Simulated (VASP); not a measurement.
## NiO: single point with r2SCAN+D4

Crystal: NiO.

```
Ni O
1.0
     0.00000    2.08590    2.08590
     2.08590    0.00000    2.08590
     2.08590    2.08590    0.00000
Ni O
1 1
Direct
  0.00000 0.00000 0.00000
  0.50000 0.50000 0.50000
```

```
Program                : VASP 6.6.1
Task                   : single point
Functional             : r2SCAN
Dispersion             : D4
Potentials or basis    : VASP PAW PBE potentials, release 64 (Ni_sv_GW, O)
Cutoff                 : 770 eV
k mesh                 : 11 × 11 × 11
Occupations            : fermi-dirac, width 0.05 eV
Spin                   : collinear spin, ferromagnetic start
Starting moments       : [1.0, 0.0] μB
Dipole correction      : no
Further INCAR settings : ALGO = Normal; EDIFF = 1e-06; NBANDS = 23
```

The pressure is 0.6 GPa, the band gap on the k mesh is 0.84 eV (least direct gap 1.81 eV) and the net moment is 2.00 μB per cell. The site moments are Ni +1.70; O +0.27 μB and the valence electrons inside the program's atomic spheres are Ni 16.11; O 5.05. The dispersion energy per atom is -0.117 eV.

Levels at points of the mesh, in eV from the valence-band top:
Spin up:
```
           k point  band 10  band 11  band 12  band 13  band 14  band 15  band 16  band 17
(0.00, 0.00, 0.00)    -3.06    -2.82    -2.82    -2.82     2.19    18.76    19.67    19.67
```
Spin down:
| k point | band 9 | band 10 | band 11 | band 12 | band 13 | band 14 |
| --- | --- | --- | --- | --- | --- | --- |
| (0.00, 0.00, 0.00) | -2.17 | -2.17 | -2.17 | 0.84 | 0.85 | 2.77 |

Wall time 7.3 min on 1 thread of Intel(R) Xeon(R) Platinum 8375C CPU @ 2.90GHz (Ice Lake) (shared host), peak memory 0.25 GiB.

Caveat: the PAW data sets were made with another functional, which shifts forces and pressure a little; an odd mesh through Γ misses points on the zone boundary, where band edges can lie; a cell with one magnetic atom can't hold antiferromagnetic order, which such compounds often take. r2SCAN opens gaps a little over a GGA but as a rule still falls short of measured ones.
